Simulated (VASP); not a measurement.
A run of VASP 6.6.1 is set up as follows.

The input INCAR:

```
SYSTEM = SiC5
PREC     = Accurate       ! precision mode
ENCUT    = 600            ! plane-wave cutoff, eV
EDIFF    = 1E-6           ! SCF threshold, eV
ISMEAR   = 0              ! smearing method
SIGMA    = 0.2            ! smearing width, eV
LREAL    = .False.        ! projectors in reciprocal space
LASPH    = .True.         ! aspherical terms in the spheres
NELM     = 120            ! most SCF steps
ALGO     = Normal         ! electronic algorithm
ISIF     = 2              ! what is computed and relaxed
LWAVE    = .False.        ! write WAVECAR
LCHARG   = .False.        ! write CHGCAR
GGA      = PE             ! functional
NBANDS   = 21             ! bands
GGA_COMPAT= .False.
```

File KPOINTS:

```
regular mesh
0
Gamma
  4 4 3
  0 0 0
```

POSCAR

```
SiC5
1.0
    2.5506552746     -4.0214067020      0.0000000000
    2.5506552746      4.0214067020      0.0000000000
    0.0000000000      0.0000000000      5.1696502582
Si C
1 5
Direct
    0.0000000000      0.0000000000      0.1566302064
    0.0825907441      0.6567187555      0.2972910790
    0.9174092559      0.3432812445      0.2972910790
    0.6567187555      0.0825907441      0.2972910790
    0.3432812445      0.9174092559      0.2972910790
    0.0000000000      0.0000000000      0.8028411276
```

Potentials or basis: VASP PAW PBE potentials, release 64 (Si, C).

The run is started by

```sh
$ cat potpaw_PBE.64/Si/POTCAR potpaw_PBE.64/C/POTCAR > POTCAR
$ mpirun -np 1 vasp_std > vasp.out
```

Predict the pressure.

-0.1 GPa.

Estimate the band gap on the k mesh.

zero (bands 12 and 13 overlap by 0.18 eV).

Forces on the atoms (eV/Å):
```
Si   0.000  0.000  0.037
C   -0.014 -0.016 -0.012
C    0.014  0.016 -0.012
C   -0.014  0.016 -0.012
C    0.014 -0.016 -0.012
C    0.000  0.000  0.011
```

Caveat: the k points lie up to 0.41 Å⁻¹ apart; semilocal functionals underestimate gaps, and a narrow one can read as zero.

Cost: the PBE single point behind this (6 atoms in its input) took 58 s (wall time) on one MPI rank of Intel Xeon (Emerald Rapids). The host was shared, so the time is rough.
